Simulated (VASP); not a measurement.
# C (Fd-3m) in VASP: single point with LDA

Aim: the single point of C with LDA.

All numbers are computed with VASP 6.6.1; they aren't measurements. Logs are shortened: lines on timing, memory, paths and dates and some standing lists are left out, and cuts for length are marked.

## Step 1: The cell of the first run

The structure is cubic, space group Fd-3m (No. 227). The conventional cell has a = 3.531 Å, b = 3.531 Å, c = 3.531 Å, α = 90.00°, β = 90.00°, γ = 90.00°. Within 2.0 Å of C (site symmetry -43m) lie 4 C at 1.53 Å.

## Step 2: Single point, LDA

INCAR

```
SYSTEM = C
ALGO = Normal
EDIFF = 1E-6
ENCUT = 1300
GGA_COMPAT = .FALSE.
ISIF = 2
ISMEAR = 0
LASPH = .TRUE.
LCHARG = .TRUE.
LELF = .TRUE.
LREAL = .FALSE.
LVHAR = .TRUE.
LWAVE = .FALSE.
NBANDS = 11
NELM = 120
PREC = Accurate
SIGMA = 0.02
```

KPOINTS

```
k-points
0
G
  12 12 12
  0 0 0
```

POSCAR

```
C
1.0
    0.0000000000      1.7657234629      1.7657234629
    1.7657234629      0.0000000000      1.7657234629
    1.7657234629      1.7657234629      0.0000000000
C
2
Direct
    0.0000000000      0.0000000000      0.0000000000
    0.2500000000      0.2500000000      0.2500000000
```

Potentials or basis: VASP PAW LDA potentials, release 64 (C_h).

Started as:

```bash
cat potpaw_LDA.64/C_h/POTCAR > POTCAR
mpirun -np 1 vasp_std > vasp.out
```

OUTCAR:

```text
SYSTEM = C
   EDIFF = 1E-6
   ENCUT = 1300
   ISIF = 2
   ISMEAR = 0
   LASPH = .TRUE.
   LREAL = .FALSE.
   NELM = 120
   PREC = Accurate

 ion  position               nearest neighbor table
   1  0.000  0.000  0.000-
   2  0.250  0.250  0.250-

  LATTYP: Found a face centered cubic cell.
 ALAT       =     3.5314469258

  Lattice vectors:

 A1 = (   0.0000000000,   1.7657234629,   1.7657234629)
 A2 = (   1.7657234629,   0.0000000000,   1.7657234629)
 A3 = (   1.7657234629,   1.7657234629,   0.0000000000)

Analysis of symmetry for initial positions (statically):
=====================================================================
 Subroutine PRICEL returns:
 Original cell was already a primitive cell.

 Routine SETGRP: Setting up the symmetry group for a
 face centered cubic supercell.

 Subroutine GETGRP returns: Found 48 space group operations
 (whereof 24 operations were pure point group operations)
 out of a pool of 48 trial point group operations.

The static configuration has the point symmetry T_d .
 The point group associated with its full space group is O_h .

Analysis of symmetry for dynamics (positions and initial velocities):
=====================================================================
 Subroutine PRICEL returns:
 Original cell was already a primitive cell.

 Routine SETGRP: Setting up the symmetry group for a
 face centered cubic supercell.

 Subroutine GETGRP returns: Found 48 space group operations
 (whereof 24 operations were pure point group operations)
 out of a pool of 48 trial point group operations.

The dynamic configuration has the point symmetry T_d .
 The point group associated with its full space group is O_h .

 Subroutine INISYM returns: Found 48 space group operations
 (whereof 24 operations are pure point group operations),
 and found     1 'primitive' translations

----------------------------------------------------------------------------------------

                                     Primitive cell

  volume of cell :      11.0103

  direct lattice vectors                    reciprocal lattice vectors
     0.000000000  1.765723463  1.765723463    -0.283170049  0.283170049  0.283170049
     1.765723463  0.000000000  1.765723463     0.283170049 -0.283170049  0.283170049
     1.765723463  1.765723463  0.000000000     0.283170049  0.283170049 -0.283170049

  length of vectors
     2.497110069  2.497110069  2.497110069     0.490464913  0.490464913  0.490464913

  position of ions in fractional coordinates (direct lattice)
     0.000000000  0.000000000  0.000000000
     0.250000000  0.250000000  0.250000000

  ion indices of the primitive-cell ions
   primitive index   ion index
                 1           1
                 2           2

----------------------------------------------------------------------------------------

 KPOINTS: k-points

Automatic generation of k-mesh.
 Grid dimensions read from file:
 generate k-points for:   12   12   12

 Generating k-lattice:

  Cartesian coordinates                     Fractional coordinates (reciprocal lattice)
    -0.023597504  0.023597504  0.023597504     0.083333333  0.000000000  0.000000000
     0.023597504 -0.023597504  0.023597504     0.000000000  0.083333333  0.000000000
     0.023597504  0.023597504 -0.023597504     0.000000000  0.000000000  0.083333333

  Length of vectors
     0.040872076  0.040872076  0.040872076

  Shift w.r.t. Gamma in fractional coordinates (k-lattice)
     0.000000000  0.000000000  0.000000000

 Subroutine IBZKPT returns following result:
 ===========================================

 Found     72 irreducible k-points:

 Following reciprocal coordinates:
            Coordinates               Weight
  0.000000  0.000000  0.000000      1.000000
  0.083333  0.000000  0.000000      8.000000
  0.166667  0.000000  0.000000      8.000000
  0.250000  0.000000  0.000000      8.000000
  0.333333  0.000000  0.000000      8.000000
  0.416667  0.000000  0.000000      8.000000
[... 16 lines left out ...]
  0.500000  0.166667  0.000000     24.000000
 -0.416667  0.166667  0.000000     24.000000
 [... further k-points ...]
   k-points           NKPTS =     72   k-points in BZ     NKDIM =     72   number of bands    NBANDS=     11
   number of dos      NEDOS =    301   number of ions     NIONS =      2
   total plane-waves  NPLWV =  27000
   dimension x,y,z NGX =    30 NGY =   30 NGZ =   30
   dimension x,y,z NGXF=    60 NGYF=   60 NGZF=   60
   ions per type =               2
   NGX,Y,Z   is equivalent  to a cutoff of  19.97, 19.97, 19.97 a.u.
   NGXF,Y,Z  is equivalent  to a cutoff of  39.95, 39.95, 39.95 a.u.
 SYSTEM =  C
   PREC   = accura    normal or accurate (medium, high low for compatibility)
   ISTART =      0    job   : 0-new  1-cont  2-samecut
   ICHARG =      2    charge: 1-file 2-atom 10-const
   ISPIN  =      1    spin polarized calculation?
   LNONCOLLINEAR =      F non collinear calculations
   LSORBIT =      F    spin-orbit coupling
   LASPH  =      T    aspherical Exc in radial PAW
   ENCUT  = 1300.0 eV  95.55 Ry    9.77 a.u.   7.34  7.34  7.34*2*pi/ulx,y,z
   NELM   =    120;   NELMIN=  2; NELMDL= -5     # of ELM steps
   EDIFF  = 0.1E-05   stopping-criterion for ELM
   LREAL  =      F    real-space projection
   EDIFFG = 0.1E-04   stopping-criterion for IOM
   NSW    =      0    number of steps for IOM
   IBRION =     -1    ionic relax: 0-MD 1-quasi-New 2-CG
   NFREE  =      0    steps in history (QN), initial steepest desc. (CG)
   ISIF   =      2    stress and relaxation
   ISYM   =      2    0-nonsym 1-usesym 2-fastsym
   POTIM  = 0.5000    time-step for ionic-motion
   TEBEG  =    0.0;   TEEND  =   0.0 temperature during run
   PSTRESS=    0.0 pullay stress
   NELECT =       8.0000    total number of electrons
   NUPDOWN=      -1.0000    fix difference up-down
   EMIN   =  10.00;   EMAX   =-10.00  energy-range for DOS
   EFERMI =   0.00;   METHOD = LEGACY
   ISMEAR =     0;   SIGMA  =   0.02  broadening in eV -4-tet -1-fermi 0-gaus
   EFERMI_NEDOS =   21; number of points for ismear=-14 and -15
   IALGO  =     38    algorithm
   IMIX   =      4    mixing-type and parameters
     AMIX     =   0.40;   BMIX     =  1.00
     AMIX_MAG =   1.60;   BMIX_MAG =  1.00
  volume/ion in A,a.u.               =       5.51        37.15
  Fermi-wavevector in a.u.,A,eV,Ry     =   1.471766  2.781235 29.471519  2.166096
  Thomas-Fermi vector in A             =   2.586862
   LORBIT       =      0    0 simple, 1 ext, 2 COOP (PROOUT), +10 PAW based schemes
   GGA     = CA    functional components
   LHFCALC =     F    Hartree Fock is set to
   AEXX    =    0.0000 exact exchange contribution
   IVDW    =     0    specifies the selected vdW correction
   LEPSILON=     F    determine dielectric tensor
   LRPA    =     F    only Hartree local field effects (RPA)
 non-spin polarized calculation
 Gauss-broadening in eV      SIGMA  =   0.02
  energy-cutoff  :     1300.00
  volume of cell :       11.01
 maximum number of plane-waves:      1211
 NGX is ok and might be reduce to    30

 number of electron       8.0000000 magnetization

 Free energy of the ion-electron system (eV)
  ---------------------------------------------------
  ext. energy  EPLUGINS =         0.00000000
  ---------------------------------------------------
  free energy    TOTEN  =       -20.26744846 eV

  energy without entropy =      -20.26744846  energy(sigma->0) =      -20.26744846

 E-fermi :  11.5950     XC(G=0): -13.7985

 val. band max:       11.3416237249   @ k =   0.0000   0.0000   0.0000
 cond. band min:      15.5412712374   @ k =   0.3333   0.3333   0.0000
 fundamental gap:      4.1996475124
 Fermi energy:        11.5949937608

 k-point     1 :       0.0000    0.0000    0.0000
  band No.  band energies     occupation
      1     -10.3797      2.00000
      2      11.3416      2.00000
      3      11.3416      2.00000
      4      11.3416      2.00000
      5      16.9689      0.00000
      6      16.9689      0.00000
      7      16.9689      0.00000
      8      25.5779      0.00000
      9      30.7432      0.00000
     10      38.2970      0.00000
     11      38.2970      0.00000

 k-point     2 :       0.0833    0.0000    0.0000
  band No.  band energies     occupation
      1     -10.1838      2.00000
      2      10.0997      2.00000
      3      11.0089      2.00000
      4      11.0089      2.00000
      5      17.4036      0.00000
      6      17.4036      0.00000
      7      17.7225      0.00000
      8      25.6862      0.00000
      9      31.0548      0.00000
     10      35.9767      0.00000
     11      35.9767      0.00000

 k-point     3 :       0.1667    0.0000    0.0000
  band No.  band energies     occupation
      1      -9.5981      2.00000
      2       7.5384      2.00000
      3      10.2894      2.00000
      4      10.2894      2.00000
      5      18.3430      0.00000
      6      18.3430      0.00000
      7      18.9165      0.00000
      8      25.9918      0.00000
      9      31.7062      0.00000
     10      34.3333      0.00000
     11      34.3333      0.00000

 k-point     4 :       0.2500    0.0000    0.0000
  band No.  band energies     occupation
      1      -8.6301      2.00000
      2       4.6640      2.00000
      3       9.5499      2.00000
      4       9.5499      2.00000
      5      19.2090      0.00000
      6      19.2090      0.00000
      7      19.8115      0.00000
      8      26.4107      0.00000
      9      32.1473      0.00000
     10      33.9072      0.00000
     11      33.9072      0.00000
[... 239 lines left out ...]
 k-point    22 :       0.4167    0.1667    0.0000
  band No.  band energies     occupation
      1      -6.1141      2.00000
      2       1.4381      2.00000
      3       7.0275      2.00000
      4       7.1755      2.00000
      5      18.0809      0.00000
      6      22.4659      0.00000
      7      22.8208      0.00000
      8      24.1629      0.00000
      9      32.4631      0.00000
     10      34.1428      0.00000
     11      39.0259      0.00000

 k-point    23 :       0.5000    0.1667    0.0000
  band No.  band energies     occupation
      1      -4.4582      2.00000
      2      -0.8847      2.00000
      3       6.2883      2.00000
      4       7.2680      2.00000
      5      18.4940      0.00000
      6      22.1810      0.00000
      7      23.0065      0.00000
      8      25.7560      0.00000
      9      31.5329      0.00000
     10      35.4478      0.00000
     11      38.1824      0.00000

 k-point    24 :      -0.4167    0.1667    0.0000
  band No.  band energies     occupation
      1      -3.9837      2.00000
      2      -1.4471      2.00000
      3       5.7842      2.00000
      4       7.6591      2.00000
      5      18.9404      0.00000
      6      21.6815      0.00000
      7      22.9898      0.00000
      8      26.9407      0.00000
      9      30.8458      0.00000
     10      35.7338      0.00000
     11      36.1577      0.00000

 [... further k-points ...]

------------------------ aborting loop because EDIFF is reached ----------------------------------------

  FORCE on cell =-STRESS in cart. coord.  units (eV):
  Direction    XX          YY          ZZ          XY          YZ          ZX
  --------------------------------------------------------------------------------------
  -------------------------------------------------------------------------------------
  Total        0.0710046      0.0710046      0.0710046      0.0000000     -0.0000000      0.0000000
  in kB       10.3323527     10.3323527     10.3323527      0.0000000     -0.0000000      0.0000000
  external PRESSURE =      10.3323527 kB  Pullay stress =       0.0000000 kB

 VOLUME and BASIS-vectors are now :
 -----------------------------------------------------------------------------
  energy-cutoff  :     1300.00
  volume of cell :       11.01
      direct lattice vectors                 reciprocal lattice vectors
     0.000000000  1.765723463  1.765723463    -0.283170049  0.283170049  0.283170049
     1.765723463  0.000000000  1.765723463     0.283170049 -0.283170049  0.283170049
     1.765723463  1.765723463  0.000000000     0.283170049  0.283170049 -0.283170049

 POSITION                                       TOTAL-FORCE (eV/Angst)
 -----------------------------------------------------------------------------------
      0.00000      0.00000      0.00000         0.000000      0.000000      0.000000
      0.88286      0.88286      0.88286        -0.000000     -0.000000     -0.000000
 -----------------------------------------------------------------------------------
    total drift:                                0.000000     -0.000000      0.000000

  FREE ENERGIE OF THE ION-ELECTRON SYSTEM (eV)
  ---------------------------------------------------
  free  energy   TOTEN  =       -20.2674484586 eV

  energy  without entropy=      -20.2674484586  energy(sigma->0) =      -20.26744846
```

Wall time 52 s (1 thread of AMD EPYC 7R43 (Zen 3), shared host); peak memory 0.11 GiB.

Results:

```
Free energy            : -20.2674 eV
Pressure               : 1.0 GPa
Band gap on the k mesh : 4.20 eV (least direct gap 5.63 eV)
```

A k mesh can miss the band edges.
